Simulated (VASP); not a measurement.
# MoSe2 in VASP: further runs, part 2 of 2

VASP 6.6.1. Earlier steps stand in the parts before.

**3. Single point, PBE+D3(BJ)**

INCAR reads:

```
SYSTEM = MoSe2
  ALGO = Normal
  DIPOL = 0.5 0.5 0.500
  EDIFF = 1E-6
  ENCUT = 400
  GGA = PE
  GGA_COMPAT = .False.
  IDIPOL = 3
  ISIF = 2
  ISMEAR = 0
  IVDW = 12
  LASPH = .True.
  LCHARG = .False.
  LDIPOL = .True.
  LREAL = .False.
  LWAVE = .False.
  NBANDS = 20
  NELM = 120
  NELMDL = -8
  PREC = Accurate
  SIGMA = 0.1
```

KPOINTS reads:

```
k-points
0
Gamma
  15 15 1
  0 0 0
```

POSCAR reads:

```
MoSe2
1.0
    3.1260000000      0.0000000000      0.0000000000
   -1.5630000000      2.7071954122      0.0000000000
    0.0000000000      0.0000000000     32.0000000000
Mo Se
1 2
Direct
    0.0000000000      0.0000000000      0.5000000000
    0.3333333333      0.6666666667      0.5530781250
    0.6666666667      0.3333333333      0.4469218750
```

Potentials or basis: VASP PAW PBE potentials, release 64 (Mo_sv, Se).

Run with:

```bash
$ cat potpaw_PBE.64/Mo_sv/POTCAR potpaw_PBE.64/Se/POTCAR > POTCAR
$ mpirun -np 1 vasp_std > vasp.out
```

OUTCAR:

```text
SYSTEM = MoSe2
   EDIFF = 1E-6
   ENCUT = 400
   GGA = PE
   ISIF = 2
   ISMEAR = 0
   IVDW = 12
   LASPH = .True.
   LREAL = .False.
   NELM = 120
   NELMDL = -8
   PREC = Accurate
 IVDW          = 12

 ion  position               nearest neighbor table
   1  0.000  0.000  0.500-   2 2.48   3 2.48   2 2.48   3 2.48   3 2.48   2 2.48
   2  0.333  0.667  0.553-   1 2.48   1 2.48   1 2.48
   3  0.667  0.333  0.447-   1 2.48   1 2.48   1 2.48

  LATTYP: Found a hexagonal cell.
 ALAT       =     3.1260000000
 C/A-ratio  =    10.2367242482

  Lattice vectors:

 A1 = (   3.1260000000,   0.0000000000,   0.0000000000)
 A2 = (  -1.5630000000,   2.7071954122,   0.0000000000)
 A3 = (   0.0000000000,   0.0000000000,  32.0000000000)

Analysis of symmetry for initial positions (statically):
=====================================================================
 Subroutine PRICEL returns:
 Original cell was already a primitive cell.

 Routine SETGRP: Setting up the symmetry group for a
 hexagonal supercell.

 Subroutine GETGRP returns: Found 12 space group operations
 (whereof 12 operations were pure point group operations)
 out of a pool of 24 trial point group operations.

The static configuration has the point symmetry D_3d.

Analysis of symmetry for dynamics (positions and initial velocities):
=====================================================================
 Subroutine PRICEL returns:
 Original cell was already a primitive cell.

 Routine SETGRP: Setting up the symmetry group for a
 hexagonal supercell.

 Subroutine GETGRP returns: Found 12 space group operations
 (whereof 12 operations were pure point group operations)
 out of a pool of 24 trial point group operations.

The dynamic configuration has the point symmetry D_3d.

 Subroutine INISYM returns: Found 12 space group operations
 (whereof 12 operations are pure point group operations),
 and found     1 'primitive' translations

[... 117 lines left out ...]
  volume/ion in A,a.u.               =      90.27       609.16
  Fermi-wavevector in a.u.,A,eV,Ry     =   0.749629  1.416594  7.645709  0.561944
  Thomas-Fermi vector in A             =   1.846193
   LORBIT       =      0    0 simple, 1 ext, 2 COOP (PROOUT), +10 PAW based schemes
   GGA     = PE    functional components
   LHFCALC =     F    Hartree Fock is set to
   AEXX    =    0.0000 exact exchange contribution
   IVDW    =    12    specifies the selected vdW correction
   LEPSILON=     F    determine dielectric tensor
   LRPA    =     F    only Hartree local field effects (RPA)
 non-spin polarized calculation
 Gauss-broadening in eV      SIGMA  =   0.10
  energy-cutoff  :      400.00
  volume of cell :      270.81
 maximum number of plane-waves:      4951
   NGX = 11   NGY = 11   NGZ =105

 number of electron      26.0000004 magnetization

 dipolmoment           0.000000      0.000000     -0.000000 electrons x Angstroem

 Free energy of the ion-electron system (eV)
  ---------------------------------------------------
  ext. energy  EPLUGINS =         0.00000000
  ---------------------------------------------------
  free energy    TOTEN  =       -18.97537618 eV

  energy without entropy =      -18.97203289  energy(sigma->0) =      -18.97370453

 E-fermi :  -1.9629     XC(G=0):  -2.6494

 val. band max:       -1.9762014319   @ k =   0.2000   0.2000   0.0000
 cond. band min:      -1.7843090024   @ k =   0.2000   0.1333   0.0000
 fundamental gap:      0.1918924295
 Fermi energy:        -1.9628986249

 k-point     1 :       0.0000    0.0000    0.0000
  band No.  band energies     occupation
      1     -63.4353      2.00000
      2     -37.6654      2.00000
      3     -37.3805      2.00000
      4     -37.3805      2.00000
      5     -17.6179      2.00000
      6     -16.6317      2.00000
[... 541 lines left out ...]
     19       4.5550      0.00000
     20       6.3762      0.00000

 [... further k-points ...]

------------------------ aborting loop because EDIFF is reached ----------------------------------------

 vacuum level on the upper side and lower side of the slab       (xc-potential included)        -0.008        -0.008

 Edisp (eV)   -1.14634

 E8    (eV) :    -0.5266

  FORCE on cell =-STRESS in cart. coord.  units (eV):
  Direction    XX          YY          ZZ          XY          YZ          ZX
  --------------------------------------------------------------------------------------
  -------------------------------------------------------------------------------------
  Total       4.38883     4.38883     4.83934    -0.00000     0.00000     0.00000
  in kB      25.96574    25.96574    28.63110    -0.00000     0.00000     0.00000
  external pressure =       26.85 kB  Pullay stress =        0.00 kB

 VOLUME and BASIS-vectors are now :
 -----------------------------------------------------------------------------
  energy-cutoff  :      400.00
  volume of cell :      270.81
      direct lattice vectors                 reciprocal lattice vectors
     3.126000000  0.000000000  0.000000000     0.319897633  0.184692984  0.000000000
    -1.563000000  2.707195412  0.000000000     0.000000000  0.369385969  0.000000000
     0.000000000  0.000000000 32.000000000     0.000000000  0.000000000  0.031250000

 POSITION                                       TOTAL-FORCE (eV/Angst)
 -----------------------------------------------------------------------------------
      0.00000      0.00000     16.00000         0.000000      0.000000      0.000000
     -0.00000      1.80480     17.69850        -0.000000      0.000000      1.462076
      1.56300      0.90240     14.30150         0.000000     -0.000000     -1.462076
 -----------------------------------------------------------------------------------
    total drift:                               -0.000000      0.000000      0.000000

  FREE ENERGIE OF THE ION-ELECTRON SYSTEM (eV)
  ---------------------------------------------------
  free  energy   TOTEN  =       -20.1217193440 eV

  energy  without entropy=      -20.1183760584  energy(sigma->0) =      -20.12004770

 vacuum level on the upper side and lower side of the slab         2.531         2.531
```

OSZICAR:

```text
N       E                     dE             d eps       ncg     rms          rms(c)
DAV:   1     0.133514669835E+03    0.13351E+03   -0.11575E+04  1512   0.790E+02
DAV:   2    -0.951691802701E+01   -0.14303E+03   -0.13942E+03  1596   0.188E+02
DAV:   3    -0.196799895707E+02   -0.10163E+02   -0.99961E+01  1456   0.466E+01
[... 16 lines left out ...]
DAV:  20    -0.189753380142E+02   -0.50269E-04   -0.13576E-06  1184   0.424E-03    0.316E-03
DAV:  21    -0.189753604721E+02   -0.22458E-04   -0.65877E-07  1088   0.311E-03    0.109E-03
DAV:  22    -0.189753712651E+02   -0.10793E-04   -0.31399E-07  1052   0.152E-03    0.323E-04
DAV:  23    -0.189753752658E+02   -0.40007E-05   -0.10183E-07   904   0.741E-04    0.145E-04
DAV:  24    -0.189753761776E+02   -0.91182E-06   -0.14167E-08   944   0.370E-04
   1 F= -.20121719E+02 E0= -.20120048E+02  d E =-.334329E-02
```

Wall time 5.1 min (1 thread of AMD EPYC 7R13, shared host); peak memory 0.3 GiB.

Results:

- Free energy: -20.1217 eV
- Largest force: 1.462 eV/Å
- Band gap on the k mesh: zero (bands 13 and 14 overlap by 0.29 eV)
- Dispersion energy per atom: -0.382 eV

Forces in eV/Å, atoms in the order of the input:
```
Mo   0.000  0.000  0.000
Se   0.000  0.000  1.462
Se   0.000  0.000 -1.462
```

Levels at points of the mesh, in eV from the Fermi level:
| k point | band 9 | band 10 | band 11 | band 12 | band 13 | band 14 | band 15 | band 16 | band 17 | band 18 |
| --- | --- | --- | --- | --- | --- | --- | --- | --- | --- | --- |
| (0.00, 0.00, 0.00) | -3.15 | -3.15 | -1.65 | -0.73 | -0.73 | 1.06 | 1.06 | 3.91 | 3.92 | 3.92 |

**4. Single point, PBE+D3(BJ)**

INCAR reads:

```
SYSTEM = MoSe2
PREC = Accurate ; ENCUT = 400
EDIFF = 1E-6 ; ISMEAR = 0
SIGMA = 0.1 ; LREAL = .FALSE.
LASPH = .TRUE. ; NELM = 120
ALGO = Normal ; ISIF = 2
LWAVE = .FALSE. ; LCHARG = .FALSE.
LDIPOL = .TRUE. ; IDIPOL = 3
DIPOL = 0.5 0.5 0.500 ; GGA = PE
IVDW = 12 ; NBANDS = 20
GGA_COMPAT = .FALSE. ; NELMDL = -8
```

KPOINTS reads:

```
regular mesh
0
G
  15 15 1
  0 0 0
```

POSCAR reads:

```
MoSe2
1.0
    3.1260000000      0.0000000000      0.0000000000
   -1.5630000000      2.7071954122      0.0000000000
    0.0000000000      0.0000000000     32.0000000000
Mo Se
1 2
Direct
    0.0000000000      0.0000000000      0.5000000000
    0.3333333333      0.6666666667      0.5554218750
    0.6666666667      0.3333333333      0.4445781250
```

Run with:

```bash
$ cat potpaw_PBE.64/Mo_sv/POTCAR potpaw_PBE.64/Se/POTCAR > POTCAR
$ mpirun -np 1 vasp_std > vasp.out
```

Run time: 6.2 min. Hardware: 1 thread of AMD EPYC 7R13, shared host; peak memory 0.3 GiB.

Results (log left out):

```
Free energy                : -20.2417 eV
Largest force              : 0.177 eV/Å
Band gap on the k mesh     : zero (bands 13 and 14 overlap by 0.27 eV)
Dispersion energy per atom : -0.376 eV
```

Forces on the atoms (eV/Å):
```
Mo   0.000  0.000  0.000
Se   0.000  0.000  0.177
Se   0.000  0.000 -0.177
```

Levels at points of the mesh, in eV from the Fermi level:
| k point | band 9 | band 10 | band 11 | band 12 | band 13 | band 14 | band 15 | band 16 | band 17 | band 18 |
| --- | --- | --- | --- | --- | --- | --- | --- | --- | --- | --- |
| (0.00, 0.00, 0.00) | -2.60 | -2.60 | -1.71 | -0.42 | -0.42 | 1.33 | 1.33 | 3.79 | 3.79 | 3.95 |

**5. Single point, PBE+D3(BJ)**

INCAR reads:

```
SYSTEM = MoSe2
PREC     = Accurate       ! precision mode
ENCUT    = 400            ! plane-wave cutoff, eV
EDIFF    = 1E-6           ! SCF threshold, eV
ISMEAR   = 0              ! smearing method
SIGMA    = 0.1            ! smearing width, eV
LREAL    = .False.        ! projectors in reciprocal space
LASPH    = .True.         ! aspherical terms in the spheres
NELM     = 120            ! most SCF steps
ALGO     = Normal         ! electronic algorithm
ISIF     = 2              ! what is computed and relaxed
LWAVE    = .False.        ! write WAVECAR
LCHARG   = .False.        ! write CHGCAR
LDIPOL   = .True.       
IDIPOL   = 3            
DIPOL    = 0.5 0.5 0.500
GGA      = PE             ! functional
IVDW     = 12             ! dispersion correction
NBANDS   = 20             ! bands
GGA_COMPAT= .False.      
NELMDL   = -8
```

KPOINTS reads:

```
Automatic mesh
0
Gamma
  15 15 1
  0 0 0
```

POSCAR reads:

```
MoSe2
1.0
    3.1260000000      0.0000000000      0.0000000000
   -1.5630000000      2.7071954122      0.0000000000
    0.0000000000      0.0000000000     32.0000000000
Mo Se
1 2
Direct
    0.0000000000      0.0000000000      0.5000000000
    0.3333333333      0.6666666667      0.5577812500
    0.6666666667      0.3333333333      0.4422187500
```

Run with:

```bash
$ cat potpaw_PBE.64/Mo_sv/POTCAR potpaw_PBE.64/Se/POTCAR > POTCAR
$ mpirun -np 1 vasp_std > vasp.out
```

Wall time 5.8 min (1 thread of AMD EPYC 7R13, shared host); peak memory 0.3 GiB.

The run converged. Its results:

| Property | Result |
| --- | --- |
| Free energy | -20.1845 eV |
| Largest force | 0.895 eV/Å |
| Band gap on the k mesh | zero (bands 13 and 14 overlap by 0.24 eV) |
| Dispersion energy per atom | -0.369 eV |

Forces in eV/Å, atoms in the order of the input:
```
Mo   0.000  0.000  0.000
Se   0.000  0.000 -0.895
Se   0.000  0.000  0.895
```

Levels at points of the mesh, in eV from the Fermi level:
```csv
k point,band 9,band 10,band 11,band 12,band 13,band 14,band 15,band 16,band 17,band 18
"(0.00, 0.00, 0.00)",-2.11,-2.11,-1.75,-0.14,-0.14,1.59,1.59,3.68,3.68,3.97
```

**6. Single point, PBE+D3(BJ)**

INCAR reads:

```
ALGO     = Normal         # electronic algorithm
DIPOL    = 0.5 0.5 0.500
EDIFF    = 1E-6           # SCF threshold, eV
ENCUT    = 400            # plane-wave cutoff, eV
GGA      = PE             # functional
GGA_COMPAT= F            
IDIPOL   = 3            
ISIF     = 2              # what is computed and relaxed
ISMEAR   = 0              # smearing method
IVDW     = 12             # dispersion correction
LASPH    = T              # aspherical terms in the spheres
LCHARG   = T              # write CHGCAR
LDIPOL   = T            
LELF     = T              # ELF
LREAL    = F              # projectors in reciprocal space
LVACPOTAV= T            
LVHAR    = T            
LWAVE    = F              # write WAVECAR
NBANDS   = 20             # bands
NELM     = 120            # most SCF steps
NELMDL   = -8           
PREC     = Accurate       # precision mode
SIGMA    = 0.1            # smearing width, eV
```

KPOINTS reads:

```
k-points
0
Gamma
  15 15 1
```

POSCAR reads:

```
MoSe2
1.0
    3.1260000000      0.0000000000      0.0000000000
   -1.5630000000      2.7071954122      0.0000000000
    0.0000000000      0.0000000000     32.0000000000
Mo Se
1 2
Direct
    0.0000000000      0.0000000000      0.5000000000
    0.3333333333      0.6666666667      0.5519062500
    0.6666666667      0.3333333333      0.4480937500
```

Potentials or basis: VASP PAW PBE potentials, release 64 (Mo_sv, Se).

Run with:

```bash
$ cat potpaw_PBE.64/Mo_sv/POTCAR potpaw_PBE.64/Se/POTCAR > POTCAR
$ mpirun -np 1 vasp_std > vasp.out
```

Run time: 4.9 min. Hardware: 1 thread of AMD EPYC 7R13, shared host; peak memory 0.3 GiB.

The run converged. Its results:

```yaml
Free_energy: -19.9853 eV
Largest_force: 2.187 eV/Å
Band_gap_on_the_k_mesh: zero (bands 13 and 14 overlap by 0.30 eV)
Dispersion_energy_per_atom: -0.385 eV
Work_function_of_the_upper_face: 4.46 eV
Work_function_of_the_lower_face: 4.46 eV
```

Forces on the atoms (eV/Å):
```
Mo   0.000  0.000  0.000
Se   0.000  0.000  2.187
Se   0.000  0.000 -2.187
```

Levels at points of the mesh, in eV from the Fermi level:
| k point | band 11 | band 12 | band 13 | band 14 | band 15 | band 16 |
| --- | --- | --- | --- | --- | --- | --- |
| (0.00, 0.00, 0.00) | -1.61 | -0.89 | -0.89 | 0.92 | 0.92 | 3.89 |

**7. The runs side by side**

| cell | gap on the mesh (eV) | largest force (eV/Å) |
| --- | --- | --- |
| as given, atomic positions A | none | 2.98 |
| as given, atomic positions B | none | 1.46 |
| as given, atomic positions C | none | 0.18 |
| as given, atomic positions D | none | 0.90 |
| as given, atomic positions E | none | 2.19 |

Alike in all rows: task single point; level PBE+D3(BJ); potentials or basis VASP PAW PBE potentials, release 64 (Mo_sv, Se); no spin polarisation; k mesh 15 × 15 × 1; cutoff (eV) 400; smearing gaussian 0.1 eV.

Total energies depend on the potentials used, so only differences within one code and one set of settings carry meaning.

The gap in the log of VASP goes by the Fermi energy; the results here count the filled bands.